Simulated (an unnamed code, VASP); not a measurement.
Hf: VASP beside the unnamed code

File POSCAR:

```
Hf
1.0
   -1.8050000000      1.8050000000      1.8050000000
    1.8050000000     -1.8050000000      1.8050000000
    1.8050000000      1.8050000000     -1.8050000000
Hf
1
Direct
    0.0000000000      0.0000000000      0.0000000000
```

File INCAR.step1:

```
  ALGO = Normal
  EDIFF = 1E-5
  ENCUT = 520
  GGA = PE
  ISIF = 2
  ISMEAR = -1
  LASPH = T
  LCHARG = F
  LREAL = F
  LWAVE = T
  NBANDS = 11
  NELM = 60
  PREC = Accurate
  SIGMA = 0.05
```

INCAR.step2

```
  AEXX = 0.25
  ALGO = Normal
  EDIFF = 1E-6
  ENCUT = 520
  GGA = PE
  ISIF = 2
  ISMEAR = -1
  ISTART = 1
  LASPH = T
  LCHARG = F
  LHFCALC = T
  LREAL = F
  LWAVE = F
  NBANDS = 11
  NELM = 60
  PREC = Accurate
  PRECFOCK = Normal
  SIGMA = 0.05
```

Contents of KPOINTS:

```
k-points
0
Gamma
  5 5 5
```

The input input:

```
crystal:
  lattice:
    - [-1.805, 1.805, 1.805]
    - [1.805, -1.805, 1.805]
    - [1.805, 1.805, -1.805]
  atoms:
    - { symbol: Hf, position: [0.0, 0.0, 0.0] }
hamiltonian:
  xc: pbe0
  pseudopotentials: { kind: paw }
kpoints:
  mp_grid: { grid: [5, 5, 5] }
scf:
  occupations: { method: fermi_dirac, width: 0.05 }
output:
  forces: true
  stress: true
  eigenvalues: true
```

Alike in both runs: task single point; functional PBE0; k mesh 5 × 5 × 5; occupations fermi-dirac, width 0.05 eV; no spin polarisation.

|  | VASP | unnamed code |
| --- | --- | --- |
| version | VASP 6.6.1 | unnamed code |
| potentials or method | VASP PAW PBE potentials, release 64 (Hf_pv) | unnamed-code PAW |
| plane-wave cutoff (eV) | 520 | 420 |
| valence electrons in the cell | 10 | 26 |

VASP gave:

| Item | Value |
| --- | --- |
| gap on the k mesh at the Fermi level (eV) | none |
| pressure (GPa) | -8.2 |

Task: What did the unnamed code give for the same quantities?

Result: gap on the k mesh at the Fermi level (eV): none; pressure (GPa): -2.3.

A gap of «none» marks a metal or a gap that the smearing closes. One of these differences is far larger than is usual between the two programs; its cause wasn't traced. With one functional, cell and mesh, what is left measures potentials, basis and numerics. VASP's potentials hold 10 valence electrons a cell and the unnamed code's 26, so a difference there can come from the potentials and not from the codes.

The k mesh is coarse, so the values compare programs but aren't converged. Spin-orbit coupling is off throughout.

Time and hardware:

|  | VASP | unnamed code |
| --- | --- | --- |
| wall time | not given | 12 s |
| run on | 1 core | 2 threads |
| processor | AMD EPYC 7R13 (Zen 3) | AMD EPYC 7R13 (Zen 3) |
| GPUs | none | 1 NVIDIA H100 GPU |
| launch command | `mpirun -np 1 vasp_std > vasp.out` | not recorded |

Each time is that of a single run on a shared host, so it is rough. A time includes anything else that the run computed. The unnamed code was a development build. These times show the scale of the cost.
